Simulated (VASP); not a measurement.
# WSe2 in VASP: single point with PBE+D3(BJ)

Aim: the single point of WSe2 with PBE+D3(BJ).

Program: VASP 6.6.1. These are calculated values, not measurements. Logs are shortened: lines on timing, memory, paths and dates and some standing lists are left out, and cuts for length are marked.

### Step 1. The cell of the first run

The cell holds a slab with vacuum, 6 atoms: a = 3.285 Å, b = 3.285 Å, c = 24.239 Å, α = 90.00°, β = 90.00°, γ = 120.00°.

### Step 2. Single point, PBE+D3(BJ)

Contents of INCAR:

```
ALGO = Normal
DIPOL = 0.5 0.5 0.390
EDIFF = 1E-6
ENCUT = 520
GGA = PE
IDIPOL = 3
ISIF = 2
ISMEAR = 0
IVDW = 12
LASPH = T
LCHARG = F
LDIPOL = T
LREAL = F
LWAVE = F
NBANDS = 35
NELM = 100
PREC = Accurate
SIGMA = 0.05
```

Contents of KPOINTS:

```
k-points
0
Gamma
  9 9 1
```

Contents of POSCAR:

```
WSe2
1.0
    3.2854926209      0.0000000000      0.0000000000
   -1.6427463104      2.8453200736      0.0000000000
    0.0000000000      0.0000000000     24.2386466044
Se W
4 2
Direct
    0.3333333333      0.6666666667      0.1856539300
    0.3333333333      0.6666666667      0.3246601772
    0.3333333333      0.6666666667      0.4550304925
    0.3333333333      0.6666666667      0.5940367397
    0.6666666667      0.3333333333      0.2551570536
    0.6666666667      0.3333333333      0.5245336161
```

Potentials or basis: VASP PAW PBE potentials, release 64 (Se, W_sv).

Run with:

```
$ cat potpaw_PBE.64/Se/POTCAR potpaw_PBE.64/W_sv/POTCAR > POTCAR
$ mpirun -np 1 vasp_std > vasp.out
```

OUTCAR:

```text
EDIFF = 1E-6
   ENCUT = 520
   GGA = PE
   ISIF = 2
   ISMEAR = 0
   IVDW = 12
   LASPH = T
   LREAL = F
   NELM = 100
   PREC = Accurate
 IVDW          = 12

 ion  position               nearest neighbor table
   1  0.333  0.667  0.186-   5 2.54   5 2.54   5 2.54
   2  0.333  0.667  0.325-   5 2.54   5 2.54   5 2.54
   3  0.333  0.667  0.455-   6 2.54   6 2.54   6 2.54
   4  0.333  0.667  0.594-   6 2.54   6 2.54   6 2.54
   5  0.667  0.333  0.255-   1 2.54   2 2.54   1 2.54   2 2.54   1 2.54   2 2.54
   6  0.667  0.333  0.525-   3 2.54   4 2.54   3 2.54   4 2.54   3 2.54   4 2.54

  LATTYP: Found a hexagonal cell.
 ALAT       =     3.2854926209
 C/A-ratio  =     7.3774771096

  Lattice vectors:

 A1 = (   3.2854926209,   0.0000000000,   0.0000000000)
 A2 = (  -1.6427463104,   2.8453200736,   0.0000000000)
 A3 = (   0.0000000000,   0.0000000000,  24.2386466044)

Analysis of symmetry for initial positions (statically):
=====================================================================
 Subroutine PRICEL returns:
 Original cell was already a primitive cell.

 Routine SETGRP: Setting up the symmetry group for a
 hexagonal supercell.

 Subroutine GETGRP returns: Found 12 space group operations
 (whereof  6 operations were pure point group operations)
 out of a pool of 24 trial point group operations.

The static configuration has the point symmetry C_3v.
 The point group associated with its full space group is D_3h.

Analysis of symmetry for dynamics (positions and initial velocities):
=====================================================================
 Subroutine PRICEL returns:
 Original cell was already a primitive cell.

 Routine SETGRP: Setting up the symmetry group for a
 hexagonal supercell.

 Subroutine GETGRP returns: Found 12 space group operations
 (whereof  6 operations were pure point group operations)
 out of a pool of 24 trial point group operations.

The dynamic configuration has the point symmetry C_3v.
 The point group associated with its full space group is D_3h.

 Subroutine INISYM returns: Found 12 space group operations
 (whereof  6 operations are pure point group operations),
 and found     1 'primitive' translations

----------------------------------------------------------------------------------------

                                     Primitive cell

  volume of cell :     226.5896

  direct lattice vectors                    reciprocal lattice vectors
     3.285492621  0.000000000  0.000000000     0.304368360  0.175727154  0.000000000
[... 91 lines left out ...]
   PSTRESS=    0.0 pullay stress
   NELECT =      52.0000    total number of electrons
   NUPDOWN=      -1.0000    fix difference up-down
   EMIN   =  10.00;   EMAX   =-10.00  energy-range for DOS
   EFERMI =   0.00;   METHOD = LEGACY
   ISMEAR =     0;   SIGMA  =   0.05  broadening in eV -4-tet -1-fermi 0-gaus
   EFERMI_NEDOS =   21; number of points for ismear=-14 and -15
   IALGO  =     38    algorithm
   IMIX   =      4    mixing-type and parameters
     AMIX     =   0.40;   BMIX     =  1.00
     AMIX_MAG =   1.60;   BMIX_MAG =  1.00
  volume/ion in A,a.u.               =      37.76       254.85
  Fermi-wavevector in a.u.,A,eV,Ry     =   1.002296  1.894065 13.668373  1.004597
  Thomas-Fermi vector in A             =   2.134774
   LORBIT       =      0    0 simple, 1 ext, 2 COOP (PROOUT), +10 PAW based schemes
   GGA     = PE    functional components
   LHFCALC =     F    Hartree Fock is set to
   AEXX    =    0.0000 exact exchange contribution
   IVDW    =    12    specifies the selected vdW correction
   LEPSILON=     F    determine dielectric tensor
   LRPA    =     F    only Hartree local field effects (RPA)
 non-spin polarized calculation
 Gauss-broadening in eV      SIGMA  =   0.05
  energy-cutoff  :      520.00
  volume of cell :      226.59
 maximum number of plane-waves:      6144
   NGX = 13   NGY = 13   NGZ = 91

 dipolmoment           0.000000      0.000000      0.000054 electrons x Angstroem

 number of electron      51.9999988 magnetization

 dipolmoment           0.000000      0.000000     -0.000001 electrons x Angstroem

 Free energy of the ion-electron system (eV)
  ---------------------------------------------------
  ext. energy  EPLUGINS =         0.00000000
  ---------------------------------------------------
  free energy    TOTEN  =       -42.98074038 eV

  energy without entropy =      -42.98074038  energy(sigma->0) =      -42.98074038

 E-fermi :   1.3496     XC(G=0):  -6.2033

 val. band max:        1.0629232098   @ k =   0.0000   0.0000   0.0000
 cond. band min:       2.3391584025   @ k =   0.2222   0.1111   0.0000
 fundamental gap:      1.2762351927
 Fermi energy:         1.3496078135

 k-point     1 :       0.0000    0.0000    0.0000
  band No.  band energies     occupation
      1     -73.1676      2.00000
      2     -73.1676      2.00000
      3     -37.4189      2.00000
      4     -37.4189      2.00000
      5     -37.2774      2.00000
      6     -37.2774      2.00000
[... 445 lines left out ...]
     34       5.9724      0.00000
     35       6.2180      0.00000

------------------------ aborting loop because EDIFF is reached ----------------------------------------

 vacuum level on the upper side and lower side of the slab       (xc-potential included)        -0.151        -0.146

 Edisp (eV)   -2.39058

 E8    (eV) :    -1.0986

  FORCE on cell =-STRESS in cart. coord.  units (eV):
  Direction    XX          YY          ZZ          XY          YZ          ZX
  --------------------------------------------------------------------------------------
  -------------------------------------------------------------------------------------
  Total       0.04484     0.04484     2.12717     0.00000     0.00000     0.00000
  in kB       0.31707     0.31707    15.04087     0.00000     0.00000     0.00000
  external pressure =        5.23 kB  Pullay stress =        0.00 kB

 VOLUME and BASIS-vectors are now :
 -----------------------------------------------------------------------------
  energy-cutoff  :      520.00
  volume of cell :      226.59
      direct lattice vectors                 reciprocal lattice vectors
     3.285492621  0.000000000  0.000000000     0.304368360  0.175727154  0.000000000
    -1.642746310  2.845320074  0.000000000     0.000000000  0.351454309  0.000000000
     0.000000000  0.000000000 24.238646604     0.000000000  0.000000000  0.041256429

 POSITION                                       TOTAL-FORCE (eV/Angst)
 -----------------------------------------------------------------------------------
     -0.00000      1.89688      4.50000        -0.000000      0.000000     -0.046887
     -0.00000      1.89688      7.86932         0.000000     -0.000000     -0.421218
     -0.00000      1.89688     11.02932         0.000000     -0.000000      0.421218
     -0.00000      1.89688     14.39865        -0.000000      0.000000      0.046887
      1.64275      0.94844      6.18466        -0.000000     -0.000000     -0.058048
      1.64275      0.94844     12.71398         0.000000     -0.000000      0.058048
 -----------------------------------------------------------------------------------
    total drift:                               -0.000001      0.000000      0.000089

  FREE ENERGIE OF THE ION-ELECTRON SYSTEM (eV)
  ---------------------------------------------------
  free  energy   TOTEN  =       -45.3713233087 eV

  energy  without entropy=      -45.3713233087  energy(sigma->0) =      -45.37132331

 vacuum level on the upper side and lower side of the slab         5.818         5.821
```

OSZICAR:

```text
N       E                     dE             d eps       ncg     rms          rms(c)
DAV:   1     0.468185696810E+03    0.46819E+03   -0.27247E+04   992   0.130E+03
DAV:   2    -0.121140727560E+02   -0.48030E+03   -0.46655E+03  1041   0.326E+02
DAV:   3    -0.440216870011E+02   -0.31908E+02   -0.31500E+02  1072   0.810E+01
[... 14 lines left out ...]
DAV:  18    -0.429806933202E+02   -0.39611E-04   -0.13317E-06   726   0.357E-03    0.168E-03
DAV:  19    -0.429807268250E+02   -0.33505E-04   -0.17949E-06   768   0.307E-03    0.163E-03
DAV:  20    -0.429807347473E+02   -0.79223E-05   -0.35258E-07   730   0.148E-03    0.834E-04
DAV:  21    -0.429807399514E+02   -0.52040E-05   -0.40700E-07   680   0.116E-03    0.348E-04
DAV:  22    -0.429807403812E+02   -0.42984E-06   -0.22236E-08   558   0.470E-04
   1 F= -.45371323E+02 E0= -.45371323E+02  d E =-.183815E-17
```

stdout:

```text
POSCAR found type information on POSCAR SeW
 POSCAR found :  2 types and       6 ions
 scaLAPACK will be used
 LDA part: xc-table for (Slater+PW92), standard interpolation
 POSCAR, INCAR and KPOINTS ok, starting setup
 FFT: planning ... GRIDC
 FFT: planning ... GRID_SOFT
 FFT: planning ... GRID
 WAVECAR not read
 entering main loop
```

Run time: 75 s. Hardware: 1 thread of Intel Xeon 6975P-C (Granite Rapids), shared host; peak memory 0.35 GiB.

Results:

- Free energy: -45.3713 eV
- Largest force: 0.421 eV/Å
- Band gap on the k mesh: 1.28 eV (least direct gap 1.62 eV)
- Dispersion energy per atom: -0.398 eV

Forces on the atoms (eV/Å):
```
Se   0.000  0.000 -0.047
Se   0.000  0.000 -0.421
Se   0.000  0.000  0.421
Se   0.000  0.000  0.047
W    0.000  0.000 -0.058
W    0.000  0.000  0.058
```

Caveat: spin-orbit coupling is left out, which moves the levels of the heavy elements.
